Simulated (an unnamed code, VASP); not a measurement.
**SnCl3: VASP beside the unnamed code**

Contents of INCAR:

```
SYSTEM = SnCl3
PREC     = Accurate       ! precision mode
ENCUT    = 600            ! plane-wave cutoff, eV
EDIFF    = 1E-7           ! SCF threshold, eV
ISMEAR   = 0              ! smearing method
SIGMA    = 0.1            ! smearing width, eV
LREAL    = .FALSE.        ! projectors in reciprocal space
LASPH    = .TRUE.         ! aspherical terms in the spheres
NELM     = 80             ! most SCF steps
ALGO     = Normal         ! electronic algorithm
ISIF     = 3              ! what is computed and relaxed
LWAVE    = .FALSE.        ! write WAVECAR
LCHARG   = .FALSE.        ! write CHGCAR
GGA      = PE             ! functional
IBRION   = 2              ! ionic algorithm
NSW      = 90             ! ionic steps
EDIFFG   = -0.04          ! ionic threshold
```

The input KPOINTS:

```
regular mesh
0
G
  6 6 2
  0 0 0
```

Contents of POSCAR:

```
SnCl3
1.0
    3.2160157600      0.0000000000      0.0000000000
   -1.6080078800      2.7851513500      0.0000000000
    0.0000000000      0.0000000000     11.5537748400
Sn Cl
1 3
Direct
    0.0000000000      0.0000000000      0.5000000000
    0.0000000000      0.0000000000      0.0000000000
    0.3333333300      0.6666666700      0.7547884000
    0.3333333300      0.6666666700      0.2452116000
```

Input for the unnamed code:

```yaml
crystal:
  lattice:
    - [3.21601576, 0.0, 0.0]
    - [-1.60800788, 2.78515135, 0.0]
    - [0.0, 0.0, 11.55377484]
  atoms:
    - { symbol: Sn, position: [0.0, 0.0, 0.5] }
    - { symbol: Cl, position: [0.0, 0.0, 0.0] }
    - { symbol: Cl, position: [0.33333333, 0.66666667, 0.7547884] }
    - { symbol: Cl, position: [0.33333333, 0.66666667, 0.2452116] }
basis:
  ecutwfc: 420
kpoints:
  mp_grid: { grid: [6, 6, 2] }
hamiltonian:
  xc: pbe
scf:
  occupations: { method: gaussian, width: 0.1 }
  lower_state_search: "off"
output:
  forces: true
  stress: true
  eigenvalues: true
relax:
  adjacent_minimum: "off"
  f_tol: 0.04
  max_steps: 70
  cell: { stress_tol: 0.4 }
```

Change from the starting cell: species swapped into the Cd3Hg type (P-6m2, No. 187).

Alike in both runs: task relaxation of cell and atoms; functional PBE; k mesh 6 × 6 × 2; occupations gaussian, width 0.1 eV; no spin polarisation.

|  | VASP | unnamed code |
| --- | --- | --- |
| version | VASP 6.6.1 | unnamed code |
| potentials or method | VASP PAW PBE potentials, release 64 (Sn_d, Cl), cutoff 600 eV | scalar-relativistic, plane waves, PAW |
| valence electrons in the cell | 35 | 35 |

|  | VASP | unnamed code | unnamed code less VASP |
| --- | --- | --- | --- |
| gap on the k mesh at the Fermi level, each at its own relaxed structure (eV) | none | none | - |
| relaxed volume (Å³/atom) | 31.13 | 31.10 | -0.030 |
| relaxed cell length with the largest relative difference (Å) | 3.967 | 3.965 | -0.0022 |

A gap of «none» marks a metal or a gap that the smearing closes.

The k mesh is coarse, so the values compare programs but aren't converged. Noted on VASP's run: the volume moved by over 15 %.

Run times:

- unnamed code: 25 s of wall time on 1 thread of an Intel Xeon 6975P-C (Granite Rapids), started by `dft run input.yaml --threads 1 --pin off --max-ram 2560MiB --backend cpu --events-out ev --progress --plain --runs-dir out`.

Each time is that of a single run on a host shared with other jobs, which can slow it. The unnamed code's time covers its whole relaxation, of 14 steps. The unnamed code was a development build. These times show the scale of the cost.
